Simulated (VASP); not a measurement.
# KH2Cl3 (Fmmm) in VASP: single point with PBE

Aim: the single point of KH2Cl3 with PBE.

Program: VASP 6.6.1. These are calculated values, not measurements. Logs are shortened: lines on timing, memory, paths and dates and some standing lists are left out, and cuts for length are marked.

## (1) The cell of the first run

The structure is orthorhombic, space group Fmmm (No. 69). The conventional cell has a = 6.351 Å, b = 6.584 Å, c = 14.897 Å, α = 90.00°, β = 90.00°, γ = 90.00°. Within 4.1 Å of K (site symmetry mmm) lie 6 Cl at 3.10 to 3.29 Å. H (site symmetry mm2) has 1 Cl at 1.30 Å within 1.7 Å. Cl (site symmetry mmm) has 2 H at 3.05 Å and 4 K at 3.18 to 3.29 Å within 4.0 Å. Cl (site symmetry mm2) has 1 H at 1.30 Å within 1.7 Å.

## (2) Single point, PBE

File INCAR:

```
PREC = Accurate
ENCUT = 500
EDIFF = 1E-6
ISMEAR = 0
SIGMA = 0.15
LREAL = F
LASPH = T
NELM = 120
ALGO = Normal
ISIF = 2
LWAVE = F
LCHARG = T
GGA = PE
LELF = T
LVHAR = T
NBANDS = 25
GGA_COMPAT = F
```

File KPOINTS:

```
regular mesh
0
Gamma
  3 3 3
```

File POSCAR:

```
KH2Cl3
1.0
    0.0000000000      3.2918559608      7.4482787276
    3.1753005004      0.0000000000      7.4482787276
    3.1753005004      3.2918559608      0.0000000000
K H Cl
1 2 3
Direct
    0.5000000000      0.5000000000      0.5000000000
    0.7951441902      0.7951441902      0.2048558098
    0.2048558098      0.2048558098      0.7951441902
    0.0000000000      0.0000000000      0.0000000000
    0.7079791017      0.7079791017      0.2920208983
    0.2920208983      0.2920208983      0.7079791017
```

Potentials or basis: VASP PAW PBE potentials, release 64 (K_sv, H, Cl).

On the command line:

```
cat potpaw_PBE.64/K_sv/POTCAR potpaw_PBE.64/H/POTCAR potpaw_PBE.64/Cl/POTCAR > POTCAR
mpirun -np 1 vasp_std > vasp.out
```

OUTCAR:

```text
PREC = Accurate
   ENCUT = 500
   EDIFF = 1E-6
   ISMEAR = 0
   LREAL = F
   LASPH = T
   NELM = 120
   ISIF = 2
   GGA = PE

 ion  position               nearest neighbor table
   1  0.500  0.500  0.500-   5 3.10   6 3.10   4 3.18   4 3.18
   2  0.795  0.795  0.205-   5 1.30
   3  0.205  0.205  0.795-   6 1.30
   4  0.000  0.000  0.000-   1 3.18   1 3.18
   5  0.708  0.708  0.292-   2 1.30   1 3.10
   6  0.292  0.292  0.708-   3 1.30   1 3.10

  LATTYP: Found a face centered orthorhombic cell.
 ALAT       =     6.3506010008
 B/A-ratio  =     1.0367069071
 C/A-ratio  =     2.3456925499

  Lattice vectors:

 A1 = (   0.0000000000,   3.2918559608,   7.4482787276)
 A2 = (   3.1753005004,   0.0000000000,   7.4482787276)
 A3 = (   3.1753005004,   3.2918559608,   0.0000000000)

Analysis of symmetry for initial positions (statically):
=====================================================================
 Subroutine PRICEL returns:
 Original cell was already a primitive cell.

 Routine SETGRP: Setting up the symmetry group for a
 face centered orthorhombic supercell.

 Subroutine GETGRP returns: Found  8 space group operations
 (whereof  8 operations were pure point group operations)
 out of a pool of  8 trial point group operations.

The static configuration has the point symmetry D_2h.

Analysis of symmetry for dynamics (positions and initial velocities):
=====================================================================
 Subroutine PRICEL returns:
 Original cell was already a primitive cell.

 Routine SETGRP: Setting up the symmetry group for a
 face centered orthorhombic supercell.

 Subroutine GETGRP returns: Found  8 space group operations
 (whereof  8 operations were pure point group operations)
 out of a pool of  8 trial point group operations.

The dynamic configuration has the point symmetry D_2h.

 Subroutine INISYM returns: Found  8 space group operations
 (whereof  8 operations are pure point group operations),
 and found     1 'primitive' translations

----------------------------------------------------------------------------------------

                                     Primitive cell

  volume of cell :     155.7082

  direct lattice vectors                    reciprocal lattice vectors
     0.000000000  3.291855961  7.448278728    -0.157465412  0.151889999  0.067129604
     3.175300500  0.000000000  7.448278728     0.157465412 -0.151889999  0.067129604
     3.175300500  3.291855961  0.000000000     0.157465412  0.151889999 -0.067129604

  length of vectors
     8.143289978  8.096875278  4.573712817     0.228849976  0.228849976  0.228849976

  position of ions in fractional coordinates (direct lattice)
     0.500000000  0.500000000  0.500000000
     0.795144190  0.795144190  0.204855810
     0.204855810  0.204855810  0.795144190
     0.000000000  0.000000000  0.000000000
     0.707979102  0.707979102  0.292020898
     0.292020898  0.292020898  0.707979102

  ion indices of the primitive-cell ions
   primitive index   ion index
                 1           1
                 2           2
                 3           3
                 4           4
                 5           5
                 6           6

----------------------------------------------------------------------------------------

 KPOINTS: regular mesh

Automatic generation of k-mesh.
 Grid dimensions read from file:
 generate k-points for:    3    3    3

 Generating k-lattice:

  Cartesian coordinates                     Fractional coordinates (reciprocal lattice)
    -0.052488471  0.050630000  0.022376535     0.333333333 -0.000000000 -0.000000000
     0.052488471 -0.050630000  0.022376535     0.000000000  0.333333333  0.000000000
     0.052488471  0.050630000 -0.022376535     0.000000000  0.000000000  0.333333333

  Length of vectors
     0.076283325  0.076283325  0.076283325

  Shift w.r.t. Gamma in fractional coordinates (k-lattice)
     0.000000000  0.000000000  0.000000000

 Subroutine IBZKPT returns following result:
 ===========================================

 Found      8 irreducible k-points:

 Following reciprocal coordinates:
            Coordinates               Weight
  0.000000  0.000000  0.000000      1.000000
  0.333333 -0.000000 -0.000000      8.000000
  0.333333  0.333333  0.000000      2.000000
 -0.333333  0.333333  0.000000      4.000000
  0.333333  0.000000  0.333333      2.000000
 -0.333333  0.000000  0.333333      4.000000
  0.000000  0.333333  0.333333      2.000000
 -0.333333  0.333333  0.333333      4.000000
   k-points           NKPTS =      8   k-points in BZ     NKDIM =      8   number of bands    NBANDS=     25
   number of dos      NEDOS =    301   number of ions     NIONS =      6
   total plane-waves  NPLWV = 129600
   dimension x,y,z NGX =    60 NGY =   60 NGZ =   36
   dimension x,y,z NGXF=   120 NGYF=  120 NGZF=   72
   ions per type =               1   2   3
   NGX,Y,Z   is equivalent  to a cutoff of  12.25, 12.32, 13.09 a.u.
   NGXF,Y,Z  is equivalent  to a cutoff of  24.50, 24.64, 26.17 a.u.
 SYSTEM =  unknown system
   PREC   = accura    normal or accurate (medium, high low for compatibility)
   ISTART =      0    job   : 0-new  1-cont  2-samecut
   ICHARG =      2    charge: 1-file 2-atom 10-const
   ISPIN  =      1    spin polarized calculation?
   LNONCOLLINEAR =      F non collinear calculations
   LSORBIT =      F    spin-orbit coupling
   LASPH  =      T    aspherical Exc in radial PAW
   ENCUT  =  500.0 eV  36.75 Ry    6.06 a.u.  14.85 14.76  8.34*2*pi/ulx,y,z
   NELM   =    120;   NELMIN=  2; NELMDL= -5     # of ELM steps
   EDIFF  = 0.1E-05   stopping-criterion for ELM
   LREAL  =      F    real-space projection
   EDIFFG = 0.1E-04   stopping-criterion for IOM
   NSW    =      0    number of steps for IOM
   IBRION =     -1    ionic relax: 0-MD 1-quasi-New 2-CG
   NFREE  =      0    steps in history (QN), initial steepest desc. (CG)
   ISIF   =      2    stress and relaxation
   ISYM   =      2    0-nonsym 1-usesym 2-fastsym
   POTIM  = 0.5000    time-step for ionic-motion
   TEBEG  =    0.0;   TEEND  =   0.0 temperature during run
   PSTRESS=    0.0 pullay stress
   NELECT =      32.0000    total number of electrons
   NUPDOWN=      -1.0000    fix difference up-down
   EMIN   =  10.00;   EMAX   =-10.00  energy-range for DOS
   EFERMI =   0.00;   METHOD = LEGACY
   ISMEAR =     0;   SIGMA  =   0.15  broadening in eV -4-tet -1-fermi 0-gaus
   EFERMI_NEDOS =   21; number of points for ismear=-14 and -15
   IALGO  =     38    algorithm
   IMIX   =      4    mixing-type and parameters
     AMIX     =   0.40;   BMIX     =  1.00
     AMIX_MAG =   1.60;   BMIX_MAG =  1.00
  volume/ion in A,a.u.               =      25.95       175.13
  Fermi-wavevector in a.u.,A,eV,Ry     =   0.966098  1.825660 12.698922  0.933344
  Thomas-Fermi vector in A             =   2.095870
   LORBIT       =      0    0 simple, 1 ext, 2 COOP (PROOUT), +10 PAW based schemes
   GGA     = PE    functional components
   LHFCALC =     F    Hartree Fock is set to
   AEXX    =    0.0000 exact exchange contribution
   IVDW    =     0    specifies the selected vdW correction
   LEPSILON=     F    determine dielectric tensor
   LRPA    =     F    only Hartree local field effects (RPA)
 non-spin polarized calculation
 Gauss-broadening in eV      SIGMA  =   0.15
  energy-cutoff  :      500.00
  volume of cell :      155.71
 maximum number of plane-waves:      3981
   NGX = 29   NGY = 29   NGZ = 17

 number of electron      31.9999997 magnetization

 Free energy of the ion-electron system (eV)
  ---------------------------------------------------
  ext. energy  EPLUGINS =         0.00000000
  ---------------------------------------------------
  free energy    TOTEN  =       -18.67093655 eV

  energy without entropy =      -18.67093655  energy(sigma->0) =      -18.67093655

 E-fermi :  -1.2624     XC(G=0):  -6.9261

 val. band max:       -1.9937272160   @ k =   0.3333   0.3333   0.0000
 cond. band min:       2.2138187982   @ k =   0.0000   0.0000   0.0000
 fundamental gap:      4.2075460142
 Fermi energy:        -1.2623729496

 k-point     1 :       0.0000    0.0000    0.0000
  band No.  band energies     occupation
      1     -29.9098      2.00000
      2     -16.9817      2.00000
      3     -16.4472      2.00000
      4     -13.8498      2.00000
      5     -13.5132      2.00000
      6     -13.3375      2.00000
[... 17 lines left out ...]
     24       7.0519      0.00000
     25       7.1914      0.00000

 k-point     2 :       0.3333   -0.0000   -0.0000
  band No.  band energies     occupation
      1     -29.9082      2.00000
      2     -16.8447      2.00000
      3     -16.5762      2.00000
      4     -14.0498      2.00000
      5     -13.5104      2.00000
      6     -13.3286      2.00000
[... 17 lines left out ...]
     24       7.2302      0.00000
     25       8.0642      0.00000

 k-point     3 :       0.3333    0.3333    0.0000
  band No.  band energies     occupation
      1     -29.9098      2.00000
      2     -16.9915      2.00000
      3     -16.4342      2.00000
      4     -13.8521      2.00000
      5     -13.5146      2.00000
      6     -13.3375      2.00000
[... 17 lines left out ...]
     24       6.8145      0.00000
     25       7.3477      0.00000

 k-point     4 :      -0.3333    0.3333    0.0000
  band No.  band energies     occupation
      1     -29.9082      2.00000
      2     -16.8548      2.00000
      3     -16.5644      2.00000
      4     -14.0507      2.00000
      5     -13.5111      2.00000
      6     -13.3286      2.00000
[... 17 lines left out ...]
     24       7.5907      0.00000
     25       7.9590      0.00000

 k-point     5 :       0.3333    0.0000    0.3333
  band No.  band energies     occupation
      1     -29.9067      2.00000
      2     -16.7888      2.00000
      3     -16.6088      2.00000
      4     -13.9216      2.00000
      5     -13.5069      2.00000
      6     -13.3664      2.00000
[... 17 lines left out ...]
     24       7.7949      0.00000
     25       8.2333      0.00000

 k-point     6 :      -0.3333    0.0000    0.3333
  band No.  band energies     occupation
      1     -29.9066      2.00000
      2     -16.7449      2.00000
      3     -16.6543      2.00000
      4     -13.9737      2.00000
      5     -13.5073      2.00000
      6     -13.3744      2.00000
[... 17 lines left out ...]
     24       7.7004      0.00000
     25       8.0891      0.00000

 k-point     7 :       0.0000    0.3333    0.3333
  band No.  band energies     occupation
      1     -29.9066      2.00000
      2     -16.7337      2.00000
      3     -16.6660      2.00000
      4     -13.9732      2.00000
      5     -13.5072      2.00000
      6     -13.3744      2.00000
[... 17 lines left out ...]
     24       7.8623      0.00000
     25       8.3149      0.00000

 k-point     8 :      -0.3333    0.3333    0.3333
  band No.  band energies     occupation
      1     -29.9067      2.00000
      2     -16.7994      2.00000
      3     -16.5970      2.00000
      4     -13.9223      2.00000
      5     -13.5075      2.00000
      6     -13.3665      2.00000
[... 17 lines left out ...]
     24       7.6513      0.00000
     25       8.0482      0.00000

------------------------ aborting loop because EDIFF is reached ----------------------------------------

  FORCE on cell =-STRESS in cart. coord.  units (eV):
  Direction    XX          YY          ZZ          XY          YZ          ZX
  --------------------------------------------------------------------------------------
  -------------------------------------------------------------------------------------
  Total        0.6472414     -0.0440243      0.0103057     -0.0000000      0.0000000      0.0000000
  in kB        6.6598627     -0.4529933      0.1060415     -0.0000000      0.0000000      0.0000000
  external PRESSURE =       2.1043036 kB  Pullay stress =       0.0000000 kB

 VOLUME and BASIS-vectors are now :
 -----------------------------------------------------------------------------
  energy-cutoff  :      500.00
  volume of cell :      155.71
      direct lattice vectors                 reciprocal lattice vectors
     0.000000000  3.291855961  7.448278728    -0.157465412  0.151889999  0.067129604
     3.175300500  0.000000000  7.448278728     0.157465412 -0.151889999  0.067129604
     3.175300500  3.291855961  0.000000000     0.157465412  0.151889999 -0.067129604

 POSITION                                       TOTAL-FORCE (eV/Angst)
 -----------------------------------------------------------------------------------
      3.17530      3.29186      7.44828        -0.000000     -0.000000      0.000000
      3.17530      3.29186     11.84491        -0.000000     -0.000000     -0.113957
      3.17530      3.29186      3.05165        -0.000000     -0.000000      0.113957
      0.00000      0.00000      0.00000         0.000000      0.000000      0.000000
      3.17530      3.29186     10.54645        -0.000000     -0.000000      0.125375
      3.17530      3.29186      4.35011        -0.000000     -0.000000     -0.125375
 -----------------------------------------------------------------------------------
    total drift:                               -0.000000     -0.000000     -0.000000

  FREE ENERGIE OF THE ION-ELECTRON SYSTEM (eV)
  ---------------------------------------------------
  free  energy   TOTEN  =       -18.6709365477 eV

  energy  without entropy=      -18.6709365477  energy(sigma->0) =      -18.67093655
```

Wall time 62 s (1 thread of Intel Xeon 8481C, shared host); peak memory 0.35 GiB.

Results:

```
Free energy            : -18.6709 eV
Pressure               : 0.2 GPa
Largest force          : 0.125 eV/Å
Band gap on the k mesh : 4.21 eV
```

Forces in eV/Å, atoms in the order of the input:
```
K    0.000  0.000  0.000
H    0.000  0.000 -0.114
H    0.000  0.000  0.114
Cl   0.000  0.000  0.000
Cl   0.000  0.000  0.125
Cl   0.000  0.000 -0.125
```

Caveat: the k points lie up to 0.48 Å⁻¹ apart.
